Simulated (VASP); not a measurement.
# CdSe in VASP: a series of runs

CdSe is run at these levels: r2SCAN; tasks: single point.

All numbers are computed with VASP 6.6.1; they aren't measurements. Logs are shortened: lines on timing, memory, paths and dates and some standing lists are left out, and cuts for length are marked.

### 1 The cell of the first run

It takes space group F-43m (No. 216, cubic). The conventional cell has a = 6.134 Å, b = 6.134 Å, c = 6.134 Å, α = 90.00°, β = 90.00°, γ = 90.00°. Cd (site symmetry -43m) has 4 Se at 2.66 Å within 3.5 Å. Within 3.5 Å of Se (site symmetry -43m) lie 4 Cd at 2.66 Å.

### 2 Single point, r2SCAN

Input file POSCAR:

```
CdSe
1.0
    0.0000000000      3.0667802483      3.0667802483
    3.0667802483      0.0000000000      3.0667802483
    3.0667802483      3.0667802483      0.0000000000
Cd Se
1 1
Direct
    0.0000000000      0.0000000000      0.0000000000
    0.7500000000      0.7500000000      0.7500000000
```

Input file INCAR.step1:

```
SYSTEM = CdSe
  PREC = Accurate
  ENCUT = 550
  ISMEAR = 0
  SIGMA = 0.01
  LREAL = .False.
  LASPH = .True.
  NELM = 120
  NBANDS = 16
  GGA = PE
  ALGO = Normal
  EDIFF = 1E-5
  LWAVE = .True.
  LCHARG = .False.
  GGA_COMPAT = .False.
```

Input file INCAR.step2:

```
SYSTEM = CdSe
  PREC = Accurate
  ENCUT = 550
  EDIFF = 1E-6
  ISMEAR = 0
  SIGMA = 0.01
  LREAL = .False.
  LASPH = .True.
  NELM = 120
  ALGO = Normal
  ISIF = 2
  LWAVE = .False.
  LCHARG = .True.
  METAGGA = R2SCAN
  LMIXTAU = .True.
  LELF = .True.
  LVHAR = .True.
  NBANDS = 16
  ISTART = 1
  GGA_COMPAT = .False.
```

Input file KPOINTS:

```
regular mesh
0
Gamma
  6 6 6
  0 0 0
```

Potentials or basis: VASP PAW PBE potentials, release 64 (Cd, Se).

The run is started by

```bash
cat potpaw_PBE.64/Cd/POTCAR potpaw_PBE.64/Se/POTCAR > POTCAR
cp INCAR.step1 INCAR
mpirun -np 1 vasp_std > vasp.out
cp INCAR.step2 INCAR
mpirun -np 1 vasp_std > vasp.out
```

OUTCAR:

```text
SYSTEM = CdSe
   PREC = Accurate
   ENCUT = 550
   EDIFF = 1E-6
   ISMEAR = 0
   LREAL = .False.
   LASPH = .True.
   NELM = 120
   ISIF = 2
   METAGGA = R2SCAN
   ISTART = 1

 ion  position               nearest neighbor table
   1  0.000  0.000  0.000-   2 2.66   2 2.66   2 2.66   2 2.66
   2  0.750  0.750  0.750-   1 2.66   1 2.66   1 2.66   1 2.66

  LATTYP: Found a face centered cubic cell.
 ALAT       =     6.1335604966

  Lattice vectors:

 A1 = (   0.0000000000,   3.0667802483,   3.0667802483)
 A2 = (   3.0667802483,   0.0000000000,   3.0667802483)
 A3 = (   3.0667802483,   3.0667802483,   0.0000000000)

Analysis of symmetry for initial positions (statically):
=====================================================================
 Subroutine PRICEL returns:
 Original cell was already a primitive cell.

 Routine SETGRP: Setting up the symmetry group for a
 face centered cubic supercell.

 Subroutine GETGRP returns: Found 24 space group operations
 (whereof 24 operations were pure point group operations)
 out of a pool of 48 trial point group operations.

The static configuration has the point symmetry T_d .

Analysis of symmetry for dynamics (positions and initial velocities):
=====================================================================
 Subroutine PRICEL returns:
 Original cell was already a primitive cell.

 Routine SETGRP: Setting up the symmetry group for a
 face centered cubic supercell.

 Subroutine GETGRP returns: Found 24 space group operations
 (whereof 24 operations were pure point group operations)
 out of a pool of 48 trial point group operations.

The dynamic configuration has the point symmetry T_d .

 Subroutine INISYM returns: Found 24 space group operations
 (whereof 24 operations are pure point group operations),
 and found     1 'primitive' translations

----------------------------------------------------------------------------------------

                                     Primitive cell

  volume of cell :      57.6870

  direct lattice vectors                    reciprocal lattice vectors
     0.000000000  3.066780248  3.066780248    -0.163037440  0.163037440  0.163037440
     3.066780248  0.000000000  3.066780248     0.163037440 -0.163037440  0.163037440
     3.066780248  3.066780248  0.000000000     0.163037440  0.163037440 -0.163037440

  length of vectors
     4.337082220  4.337082220  4.337082220     0.282389129  0.282389129  0.282389129

  position of ions in fractional coordinates (direct lattice)
     0.000000000  0.000000000  0.000000000
     0.750000000  0.750000000  0.750000000

  ion indices of the primitive-cell ions
   primitive index   ion index
                 1           1
                 2           2

----------------------------------------------------------------------------------------

 KPOINTS: regular mesh

Automatic generation of k-mesh.
 Grid dimensions read from file:
 generate k-points for:    6    6    6

 Generating k-lattice:

  Cartesian coordinates                     Fractional coordinates (reciprocal lattice)
    -0.027172907  0.027172907  0.027172907     0.166666667  0.000000000  0.000000000
     0.027172907 -0.027172907  0.027172907     0.000000000  0.166666667  0.000000000
     0.027172907  0.027172907 -0.027172907     0.000000000  0.000000000  0.166666667

  Length of vectors
     0.047064855  0.047064855  0.047064855

  Shift w.r.t. Gamma in fractional coordinates (k-lattice)
     0.000000000  0.000000000  0.000000000

 Subroutine IBZKPT returns following result:
 ===========================================

 Found     16 irreducible k-points:

 Following reciprocal coordinates:
            Coordinates               Weight
  0.000000  0.000000  0.000000      1.000000
  0.166667  0.000000  0.000000      8.000000
  0.333333  0.000000  0.000000      8.000000
  0.500000  0.000000  0.000000      4.000000
  0.166667  0.166667  0.000000      6.000000
  0.333333  0.166667  0.000000     24.000000
[... 8 lines left out ...]
 -0.333333  0.333333  0.166667     24.000000
 -0.333333  0.500000  0.166667     12.000000
   k-points           NKPTS =     16   k-points in BZ     NKDIM =     16   number of bands    NBANDS=     16
   number of dos      NEDOS =    301   number of ions     NIONS =      2
   total plane-waves  NPLWV =  46656
   dimension x,y,z NGX =    36 NGY =   36 NGZ =   36
   dimension x,y,z NGXF=    72 NGYF=   72 NGZF=   72
   ions per type =               1   1
   NGX,Y,Z   is equivalent  to a cutoff of  13.80, 13.80, 13.80 a.u.
   NGXF,Y,Z  is equivalent  to a cutoff of  27.60, 27.60, 27.60 a.u.
 SYSTEM =  CdSe
   PREC   = accura    normal or accurate (medium, high low for compatibility)
   ISTART =      1    job   : 0-new  1-cont  2-samecut
   ICHARG =      0    charge: 1-file 2-atom 10-const
   ISPIN  =      1    spin polarized calculation?
   LNONCOLLINEAR =      F non collinear calculations
   LSORBIT =      F    spin-orbit coupling
   LASPH  =      T    aspherical Exc in radial PAW
   ENCUT  =  550.0 eV  40.42 Ry    6.36 a.u.   8.29  8.29  8.29*2*pi/ulx,y,z
   NELM   =    120;   NELMIN=  2; NELMDL=  0     # of ELM steps
   EDIFF  = 0.1E-05   stopping-criterion for ELM
   LREAL  =      F    real-space projection
   EDIFFG = 0.1E-04   stopping-criterion for IOM
   NSW    =      0    number of steps for IOM
   IBRION =     -1    ionic relax: 0-MD 1-quasi-New 2-CG
   NFREE  =      0    steps in history (QN), initial steepest desc. (CG)
   ISIF   =      2    stress and relaxation
   ISYM   =      2    0-nonsym 1-usesym 2-fastsym
   POTIM  = 0.5000    time-step for ionic-motion
   TEBEG  =    0.0;   TEEND  =   0.0 temperature during run
   PSTRESS=    0.0 pullay stress
   NELECT =      18.0000    total number of electrons
   NUPDOWN=      -1.0000    fix difference up-down
   EMIN   =  10.00;   EMAX   =-10.00  energy-range for DOS
   EFERMI =   0.00;   METHOD = LEGACY
   ISMEAR =     0;   SIGMA  =   0.01  broadening in eV -4-tet -1-fermi 0-gaus
   EFERMI_NEDOS =   21; number of points for ismear=-14 and -15
   IALGO  =     38    algorithm
   IMIX   =      4    mixing-type and parameters
     AMIX     =   0.40;   BMIX     =  1.00
     AMIX_MAG =   1.60;   BMIX_MAG =  1.00
  volume/ion in A,a.u.               =      28.84       194.65
  Fermi-wavevector in a.u.,A,eV,Ry     =   1.110384  2.098321 16.775325  1.232952
  Thomas-Fermi vector in A             =   2.246934
   LORBIT       =      0    0 simple, 1 ext, 2 COOP (PROOUT), +10 PAW based schemes
   METAGGA = R2SCAN    functional components
   LHFCALC =     F    Hartree Fock is set to
   AEXX    =    0.0000 exact exchange contribution
   IVDW    =     0    specifies the selected vdW correction
   LEPSILON=     F    determine dielectric tensor
   LRPA    =     F    only Hartree local field effects (RPA)
 non-spin polarized calculation
 Gauss-broadening in eV      SIGMA  =   0.01
  energy-cutoff  :      550.00
  volume of cell :       57.69
 maximum number of plane-waves:      1711
 NGX is ok and might be reduce to    36

 number of electron      17.9999997 magnetization

 Free energy of the ion-electron system (eV)
  ---------------------------------------------------
  ext. energy  EPLUGINS =         0.00000000
  ---------------------------------------------------
  free energy    TOTEN  =       -35.91303201 eV

  energy without entropy =      -35.91303201  energy(sigma->0) =      -35.91303201

 E-fermi :   0.5493     XC(G=0):  -9.3069

 val. band max:        0.4480524372   @ k =   0.0000   0.0000   0.0000
 cond. band min:       1.4763389463   @ k =   0.0000   0.0000   0.0000
 fundamental gap:      1.0282865091
 Fermi energy:         0.5492503834

 k-point     1 :       0.0000    0.0000    0.0000
  band No.  band energies     occupation
      1     -12.4282      2.00000
      2      -7.6400      2.00000
      3      -7.6400      2.00000
      4      -7.6400      2.00000
      5      -7.2666      2.00000
      6      -7.2666      2.00000
[... 8 lines left out ...]
     15      12.0404      0.00000
     16      12.0404      0.00000

 k-point     2 :       0.1667    0.0000    0.0000
  band No.  band energies     occupation
      1     -12.3397      2.00000
      2      -7.6118      2.00000
      3      -7.6118      2.00000
      4      -7.5481      2.00000
      5      -7.2671      2.00000
      6      -7.2671      2.00000
[... 8 lines left out ...]
     15      11.0475      0.00000
     16      11.4087      0.00000

 k-point     3 :       0.3333    0.0000    0.0000
  band No.  band energies     occupation
      1     -12.1603      2.00000
      2      -7.5639      2.00000
      3      -7.5639      2.00000
      4      -7.2569      2.00000
      5      -7.2569      2.00000
      6      -7.2468      2.00000
[... 8 lines left out ...]
     15      11.5191      0.00000
     16      11.5191      0.00000

 k-point     4 :       0.5000    0.0000    0.0000
  band No.  band energies     occupation
      1     -12.0699      2.00000
      2      -7.5460      2.00000
      3      -7.5460      2.00000
      4      -7.2444      2.00000
      5      -7.2444      2.00000
      6      -6.9807      2.00000
[... 8 lines left out ...]
     15      13.1717      0.00000
     16      13.1717      0.00000

 k-point     5 :       0.1667    0.1667    0.0000
  band No.  band energies     occupation
      1     -12.3105      2.00000
      2      -7.5826      2.00000
      3      -7.5826      2.00000
      4      -7.5588      2.00000
      5      -7.2819      2.00000
      6      -7.2526      2.00000
[... 8 lines left out ...]
     15      12.2898      0.00000
     16      12.6485      0.00000

 k-point     6 :       0.3333    0.1667    0.0000
  band No.  band energies     occupation
      1     -12.1620      2.00000
      2      -7.5478      2.00000
      3      -7.5271      2.00000
      4      -7.3740      2.00000
      5      -7.2404      2.00000
      6      -7.2400      2.00000
[... 8 lines left out ...]
     15      12.4792      0.00000
     16      12.7275      0.00000

 k-point     7 :       0.5000    0.1667    0.0000
  band No.  band energies     occupation
      1     -12.0427      2.00000
      2      -7.5256      2.00000
      3      -7.5044      2.00000
      4      -7.2868      2.00000
      5      -7.2399      2.00000
      6      -6.9636      2.00000
[... 8 lines left out ...]
     15      12.8103      0.00000
     16      13.2689      0.00000

 k-point     8 :      -0.3333    0.1667    0.0000
  band No.  band energies     occupation
      1     -12.0723      2.00000
      2      -7.5263      2.00000
      3      -7.5253      2.00000
      4      -7.2674      2.00000
      5      -7.2663      2.00000
      6      -7.0453      2.00000
[... 8 lines left out ...]
     15      11.9980      0.00000
     16      13.1126      0.00000

 k-point     9 :      -0.1667    0.1667    0.0000
  band No.  band energies     occupation
      1     -12.2211      2.00000
      2      -7.5790      2.00000
      3      -7.5580      2.00000
      4      -7.4057      2.00000
      5      -7.2793      2.00000
      6      -7.2425      2.00000
[... 8 lines left out ...]
     15      11.6050      0.00000
     16      12.9673      0.00000

 k-point    10 :       0.3333    0.3333    0.0000
  band No.  band energies     occupation
      1     -12.0743      2.00000
      2      -7.4554      2.00000
      3      -7.4554      2.00000
      4      -7.4266      2.00000
      5      -7.2245      2.00000
      6      -7.1622      2.00000
[... 8 lines left out ...]
     15      12.9438      0.00000
     16      15.0553      0.00000

 k-point    11 :       0.5000    0.3333    0.0000
  band No.  band energies     occupation
      1     -11.9863      2.00000
      2      -7.4649      2.00000
      3      -7.4223      2.00000
      4      -7.3626      2.00000
      5      -7.2245      2.00000
      6      -6.9310      2.00000
[... 8 lines left out ...]
     15      13.5445      0.00000
     16      14.2083      0.00000

 k-point    12 :      -0.3333    0.3333    0.0000
  band No.  band energies     occupation
      1     -11.9861      2.00000
      2      -7.4912      2.00000
      3      -7.4528      2.00000
      4      -7.3016      2.00000
      5      -7.2526      2.00000
      6      -6.8522      2.00000
[... 8 lines left out ...]
     15      11.7752      0.00000
     16      15.0907      0.00000

 k-point    13 :       0.5000    0.5000    0.0000
  band No.  band energies     occupation
      1     -11.9571      2.00000
      2      -7.4351      2.00000
      3      -7.3846      2.00000
      4      -7.3846      2.00000
      5      -7.2104      2.00000
      6      -6.9139      2.00000
[... 8 lines left out ...]
     15      13.4221      0.00000
     16      14.3706      0.00000

 k-point    14 :       0.5000    0.3333    0.1667
  band No.  band energies     occupation
      1     -12.0444      2.00000
      2      -7.4948      2.00000
      3      -7.4857      2.00000
      4      -7.3300      2.00000
      5      -7.2409      2.00000
      6      -7.0319      2.00000
[... 8 lines left out ...]
     15      13.1656      0.00000
     16      14.1279      0.00000

 k-point    15 :      -0.3333    0.3333    0.1667
  band No.  band energies     occupation
      1     -11.9861      2.00000
      2      -7.4851      2.00000
      3      -7.4613      2.00000
      4      -7.2963      2.00000
      5      -7.2554      2.00000
      6      -6.8514      2.00000
[... 8 lines left out ...]
     15      12.8926      0.00000
     16      14.0373      0.00000

 k-point    16 :      -0.3333    0.5000    0.1667
  band No.  band energies     occupation
      1     -11.9577      2.00000
      2      -7.4493      2.00000
      3      -7.4349      2.00000
      4      -7.3288      2.00000
      5      -7.2396      2.00000
      6      -6.8257      2.00000
[... 8 lines left out ...]
     15      13.8410      0.00000
     16      14.0012      0.00000

------------------------ aborting loop because EDIFF is reached ----------------------------------------

  FORCE on cell =-STRESS in cart. coord.  units (eV):
  Direction    XX          YY          ZZ          XY          YZ          ZX
  --------------------------------------------------------------------------------------
  -------------------------------------------------------------------------------------
  Total        0.0821691      0.0821691      0.0821691      0.0000000     -0.0000000      0.0000000
  in kB        2.2821348      2.2821348      2.2821348      0.0000000     -0.0000000      0.0000000
  external PRESSURE =       2.2821348 kB  Pullay stress =       0.0000000 kB

 VOLUME and BASIS-vectors are now :
 -----------------------------------------------------------------------------
  energy-cutoff  :      550.00
  volume of cell :       57.69
      direct lattice vectors                 reciprocal lattice vectors
     0.000000000  3.066780248  3.066780248    -0.163037440  0.163037440  0.163037440
     3.066780248  0.000000000  3.066780248     0.163037440 -0.163037440  0.163037440
     3.066780248  3.066780248  0.000000000     0.163037440  0.163037440 -0.163037440

 POSITION                                       TOTAL-FORCE (eV/Angst)
 -----------------------------------------------------------------------------------
      0.00000      0.00000      0.00000         0.000000     -0.000000      0.000000
      4.60017      4.60017      4.60017         0.000000      0.000000     -0.000000
 -----------------------------------------------------------------------------------
    total drift:                               -0.000000     -0.000000     -0.000000

  FREE ENERGIE OF THE ION-ELECTRON SYSTEM (eV)
  ---------------------------------------------------
  free  energy   TOTEN  =       -35.9130320058 eV

  energy  without entropy=      -35.9130320058  energy(sigma->0) =      -35.91303201
```

It used 78 s of CPU time on 1 thread of Intel Xeon 8481C (shared host).

Results:

```
Free energy            : -35.9130 eV
Pressure               : 0.2 GPa
Band gap on the k mesh : 1.03 eV
```

Caveat: the PAW data sets were made with another functional, which shifts forces and pressure a little.

### 3 Single point, r2SCAN (equal xy, yz and zx engineering shears of +0.5 %)

Input file POSCAR:

```
CdSe
1.0
    0.0153339012      3.0744471989      3.0744471989
    3.0744471989      0.0153339012      3.0744471989
    3.0744471989      3.0744471989      0.0153339012
Cd Se
1 1
Direct
   -0.0005363247     -0.0005363247     -0.0005363247
    0.7505363247      0.7505363247      0.7505363247
```

Input file INCAR.step1:

```
PREC = Accurate
ENCUT = 550
ISMEAR = 0
SIGMA = 0.01
LREAL = F
LASPH = T
NELM = 120
NBANDS = 16
GGA = PE
ALGO = Normal
EDIFF = 1E-5
LWAVE = T
LCHARG = F
GGA_COMPAT = F
```

Input file INCAR.step2:

```
PREC = Accurate
ENCUT = 550
EDIFF = 1E-6
ISMEAR = 0
SIGMA = 0.01
LREAL = F
LASPH = T
NELM = 120
ALGO = Normal
ISIF = 2
LWAVE = F
LCHARG = F
METAGGA = R2SCAN
LMIXTAU = T
NBANDS = 16
ISTART = 1
GGA_COMPAT = F
```

Input file KPOINTS:

```
regular mesh
0
Gamma
  6 6 6
```

Potentials or basis: VASP PAW PBE potentials, release 64 (Cd, Se).

The run is started by

```bash
cat potpaw_PBE.64/Cd/POTCAR potpaw_PBE.64/Se/POTCAR > POTCAR
cp INCAR.step1 INCAR
mpirun -np 1 vasp_std > vasp.out
cp INCAR.step2 INCAR
mpirun -np 1 vasp_std > vasp.out
```

Wall time 2.8 min (1 thread of Intel Xeon 8481C, shared host); peak memory 0.23 GiB.

It converged, with:

| Quantity | Value |
| --- | --- |
| Free energy | -35.9127 eV |
| Pressure | 0.2 GPa |
| Band gap on the k mesh | 1.02 eV |

Stress tensor (GPa, compression positive):
```
 0.23 -0.11 -0.11
-0.11  0.23 -0.11
-0.11 -0.11  0.23
```

Levels at points of the mesh, in eV from the valence-band top:
```tsv
k point	band 7	band 8	band 9	band 10	band 11	band 12
(0.00, 0.00, 0.00)	-0.03	0.00	0.00	1.02	6.41	6.49
(0.50, 0.00, 0.00)	-4.28	-0.76	-0.72	2.80	6.89	6.90
(0.50, 0.50, 0.00)	-3.98	-1.83	-1.79	3.48	4.12	9.55
(0.50, 0.50, 0.50)	-4.31	-0.71	-0.71	2.86	6.95	6.95
```

Caveat: the cell differs from its parent crystal (equal xy, yz and zx engineering shears of +0.5 %); the PAW data sets were made with another functional, which shifts forces and pressure a little.

[end of part 1 of 2]
